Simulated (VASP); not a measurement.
A run of VASP 6.6.1 is set up as follows.

Contents of INCAR:

```
PREC = Accurate
ENCUT = 520
EDIFF = 1E-7
ISMEAR = -1
SIGMA = 0.03
LREAL = F
LASPH = T
NELM = 100
ALGO = Normal
ISIF = 2
LWAVE = F
LCHARG = F
GGA = PE
NBANDS = 12
```

The input KPOINTS:

```
regular mesh
0
Gamma
  13 13 13
```

The input POSCAR:

```
Ta
1.0
    2.7414929887      0.0000000000      0.0000000000
    0.0000000000      2.7414929887      0.0000000000
    0.0000000000      0.0000000000      2.7414929887
Ta
1
Direct
    0.0000000000      0.0000000000      0.0000000000
```

Potentials or basis: VASP PAW PBE potentials, release 64 (Ta_pv).

Command:

```sh
$ cat potpaw_PBE.64/Ta_pv/POTCAR > POTCAR
$ mpirun -np 1 vasp_std > vasp.out
```

**Question.** What does it give for the pressure?

**Answer.** 0.1 GPa.

Timing: the PBE single point behind this needed 20 s of wall time on one MPI rank of AMD EPYC 7R13. The host was shared, so the time is rough.
